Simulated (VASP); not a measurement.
# Ni (Fm-3m) in VASP: a series of runs, part 2 of 2

VASP 6.6.1. The steps go on from the part before.

### 3 Single point, r2SCAN

POSCAR reads:

```
Ni
1.0
    0.0000000000      1.7330608651      1.7330608651
    1.7330608651      0.0000000000      1.7330608651
    1.7330608651      1.7330608651      0.0000000000
Ni
1
Direct
    0.0000000000      0.0000000000      0.0000000000
```

INCAR.step1 reads:

```
  PREC = Accurate
  ENCUT = 520
  ISMEAR = -1
  SIGMA = 0.1
  LREAL = F
  LASPH = T
  NELM = 60
  NBANDS = 11
  GGA = PE
  ALGO = Normal
  EDIFF = 1E-4
  LWAVE = T
  LCHARG = F
```

INCAR.step2 reads:

```
  PREC = Accurate
  ENCUT = 520
  EDIFF = 1E-7
  ISMEAR = -1
  SIGMA = 0.1
  LREAL = F
  LASPH = T
  NELM = 60
  ALGO = Normal
  ISIF = 2
  LWAVE = F
  LCHARG = F
  METAGGA = R2SCAN
  LMIXTAU = T
  NBANDS = 11
  ISTART = 1
```

KPOINTS reads:

```
Automatic mesh
0
Gamma
  7 7 7
```

Potentials or basis: VASP PAW PBE potentials, release 64 (Ni).

Started as:

```
> cat potpaw_PBE.64/Ni/POTCAR > POTCAR
> cp INCAR.step1 INCAR
> mpirun -np 1 vasp_std > vasp.out
> cp INCAR.step2 INCAR
> mpirun -np 1 vasp_std > vasp.out
```

OUTCAR:

```text
PREC = Accurate
   ENCUT = 520
   EDIFF = 1E-7
   ISMEAR = -1
   LREAL = F
   LASPH = T
   NELM = 60
   ISIF = 2
   METAGGA = R2SCAN
   ISTART = 1

 ion  position               nearest neighbor table
   1  0.000  0.000  0.000-

  LATTYP: Found a face centered cubic cell.
 ALAT       =     3.4661217302

  Lattice vectors:

 A1 = (   0.0000000000,   1.7330608651,   1.7330608651)
 A2 = (   1.7330608651,   0.0000000000,   1.7330608651)
 A3 = (   1.7330608651,   1.7330608651,   0.0000000000)

Analysis of symmetry for initial positions (statically):
=====================================================================
 Subroutine PRICEL returns:
 Original cell was already a primitive cell.

 Routine SETGRP: Setting up the symmetry group for a
 face centered cubic supercell.

 Subroutine GETGRP returns: Found 48 space group operations
 (whereof 48 operations were pure point group operations)
 out of a pool of 48 trial point group operations.

The static configuration has the point symmetry O_h .

Analysis of symmetry for dynamics (positions and initial velocities):
=====================================================================
 Subroutine PRICEL returns:
 Original cell was already a primitive cell.

 Routine SETGRP: Setting up the symmetry group for a
 face centered cubic supercell.

 Subroutine GETGRP returns: Found 48 space group operations
 (whereof 48 operations were pure point group operations)
 out of a pool of 48 trial point group operations.

The dynamic configuration has the point symmetry O_h .

 Subroutine INISYM returns: Found 48 space group operations
 (whereof 48 operations are pure point group operations),
 and found     1 'primitive' translations

----------------------------------------------------------------------------------------
[... 108 lines left out ...]
  Fermi-wavevector in a.u.,A,eV,Ry     =   1.615292  3.052459 35.499885  2.609168
  Thomas-Fermi vector in A             =   2.710063
   LORBIT       =      0    0 simple, 1 ext, 2 COOP (PROOUT), +10 PAW based schemes
   METAGGA = R2SCAN    functional components
   LHFCALC =     F    Hartree Fock is set to
   AEXX    =    0.0000 exact exchange contribution
   IVDW    =     0    specifies the selected vdW correction
   LEPSILON=     F    determine dielectric tensor
   LRPA    =     F    only Hartree local field effects (RPA)
 non-spin polarized calculation
  energy-cutoff  :      520.00
  volume of cell :       10.41
 maximum number of plane-waves:       295
 NGX is ok and might be reduce to    18
   NGX =  9   NGY =  9   NGZ =  9

 number of electron       9.9999995 magnetization

 Free energy of the ion-electron system (eV)
  ---------------------------------------------------
  ext. energy  EPLUGINS =         0.00000000
  ---------------------------------------------------
  free energy    TOTEN  =       -11.88278797 eV

  energy without entropy =      -11.80514099  energy(sigma->0) =      -11.84396448

 E-fermi :   9.6642     XC(G=0): -14.6552

 val. band max:        9.6092267787   @ k =   0.4286   0.2857   0.0000
 cond. band min:       9.6716351233   @ k =  -0.2857   0.4286   0.1429
 fundamental gap:      0.0624083446
 Fermi energy:         9.6641889443

 k-point     1 :       0.0000    0.0000    0.0000
  band No.  band energies     occupation
      1       0.1310      2.00000
      2       7.6220      2.00000
      3       7.6220      2.00000
      4       7.6220      2.00000
      5       8.7427      1.99980
      6       8.7427      1.99980
      7      34.7562      0.00000
      8      39.4316      0.00000
      9      39.4316      0.00000
     10      39.4318      0.00000
     11      42.3434      0.00000
[... 253 lines left out ...]
 k-point    20 :      -0.2857    0.4286    0.1429
  band No.  band energies     occupation
      1       5.9353      2.00000
      2       6.4204      2.00000
      3       7.1845      2.00000
      4       8.6875      1.99989
      5       9.6716      0.96279
      6      17.0503      0.00000
      7      17.5160      0.00000
      8      21.0684      0.00000
      9      24.6660      0.00000
     10      38.2238      0.00000
     11      44.8599      0.00000

------------------------ aborting loop because EDIFF is reached ----------------------------------------

  FORCE on cell =-STRESS in cart. coord.  units (eV):
  Direction    XX          YY          ZZ          XY          YZ          ZX
  --------------------------------------------------------------------------------------
  -------------------------------------------------------------------------------------
  Total        0.0272341      0.0272341      0.0272341      0.0000000      0.0000000      0.0000000
  in kB        4.1913355      4.1913355      4.1913355      0.0000000      0.0000000      0.0000000
  external PRESSURE =       4.1913355 kB  Pullay stress =       0.0000000 kB

 VOLUME and BASIS-vectors are now :
 -----------------------------------------------------------------------------
  energy-cutoff  :      520.00
  volume of cell :       10.41
      direct lattice vectors                 reciprocal lattice vectors
     0.000000000  1.733060865  1.733060865    -0.288506890  0.288506890  0.288506890
     1.733060865  0.000000000  1.733060865     0.288506890 -0.288506890  0.288506890
     1.733060865  1.733060865  0.000000000     0.288506890  0.288506890 -0.288506890

 POSITION                                       TOTAL-FORCE (eV/Angst)
 -----------------------------------------------------------------------------------
      0.00000      0.00000      0.00000        -0.000000      0.000000      0.000000
 -----------------------------------------------------------------------------------
    total drift:                                0.000000      0.000000      0.000000

  FREE ENERGIE OF THE ION-ELECTRON SYSTEM (eV)
  ---------------------------------------------------
  free  energy   TOTEN  =       -11.8827879745 eV

  energy  without entropy=      -11.8051409882  energy(sigma->0) =      -11.84396448
```

OUTCAR.step1:

```text
PREC = Accurate
   ENCUT = 520
   ISMEAR = -1
   LREAL = F
   LASPH = T
   NELM = 60
[... 489 lines left out ...]

 POSITION                                       TOTAL-FORCE (eV/Angst)
 -----------------------------------------------------------------------------------
      0.00000      0.00000      0.00000         0.000000      0.000000     -0.000000
 -----------------------------------------------------------------------------------
    total drift:                               -0.000000     -0.000000     -0.000000

  FREE ENERGIE OF THE ION-ELECTRON SYSTEM (eV)
  ---------------------------------------------------
  free  energy   TOTEN  =        -5.4612677186 eV

  energy  without entropy=       -5.3803063624  energy(sigma->0) =       -5.42078704
```

It took 7.9 s on 1 thread of Intel Xeon 6975P-C (Granite Rapids), shared host; peak memory 0.11 GiB.

What came out:

```
Free energy            : -11.8828 eV
Pressure               : 0.4 GPa
Band gap on the k mesh : zero (band 5 reaches 9.73 eV, above the bottom of band 6 at 8.70 eV)
```

Caveat: the k points lie up to 0.45 Å⁻¹ apart; the PAW data sets were made with another functional, which shifts forces and pressure a little; the run has no spin polarisation. Spin polarisation is off, so any magnetic state and its effect on volume and gap are missing.

### 4 Single point, r2SCAN

POSCAR is that of step 3.

INCAR.step1 reads:

```
SYSTEM = Ni
  ALGO = Normal
  EDIFF = 1E-4
  ENCUT = 520
  GGA = PE
  ISMEAR = -1
  LASPH = .TRUE.
  LCHARG = .FALSE.
  LREAL = .FALSE.
  LWAVE = .TRUE.
  NBANDS = 11
  NELM = 100
  PREC = Accurate
  SIGMA = 0.1
```

INCAR.step2 reads:

```
SYSTEM = Ni
  ALGO = Normal
  EDIFF = 1E-7
  ENCUT = 520
  ISIF = 2
  ISMEAR = -1
  ISTART = 1
  LASPH = .TRUE.
  LCHARG = .FALSE.
  LMIXTAU = .TRUE.
  LREAL = .FALSE.
  LWAVE = .FALSE.
  METAGGA = R2SCAN
  NBANDS = 11
  NELM = 100
  PREC = Accurate
  SIGMA = 0.1
```

KPOINTS reads:

```
k-points
0
G
  9 9 9
  0 0 0
```

Started as:

```
> cat potpaw_PBE.64/Ni/POTCAR > POTCAR
> cp INCAR.step1 INCAR
> mpirun -np 1 vasp_std > vasp.out
> cp INCAR.step2 INCAR
> mpirun -np 1 vasp_std > vasp.out
```

Run time: 10 s. Hardware: 1 thread of Intel Xeon 6975P-C (Granite Rapids), shared host; peak memory 0.12 GiB.

It converged, with:

```yaml
Free_energy: -11.8858 eV
Pressure: 0.3 GPa
Band_gap_on_the_k_mesh: zero (band 5 reaches 9.74 eV, above the bottom of band 6 at 8.67 eV)
```

Levels at points of the mesh, in eV from the Fermi level:
```tsv
k point	band 3	band 4	band 5	band 6	band 7	band 8
(0.00, 0.00, 0.00)	-2.00	-2.00	-0.89	-0.89	25.16	29.83
```

Caveat: the PAW data sets were made with another functional, which shifts forces and pressure a little; the run has no spin polarisation. Spin polarisation is off, so any magnetic state and its effect on volume and gap are missing.

### 5 Summary

```csv
k mesh,gap on the mesh (eV),pressure (GPa)
5 × 5 × 5,none,3.4
7 × 7 × 7,none,0.4
9 × 9 × 9,none,0.3
```

Alike in all rows: task single point; level r2SCAN; potentials or basis VASP PAW PBE potentials, release 64 (Ni); no spin polarisation; cell as given; cutoff (eV) 520; smearing fermi-dirac 0.1 eV.

Caveats: some runs use coarse meshes; the PAW data sets were made with another functional, which shifts forces and pressure a little; the run has no spin polarisation.

Total energies depend on the potentials used, so only differences within one code and one set of settings carry meaning.
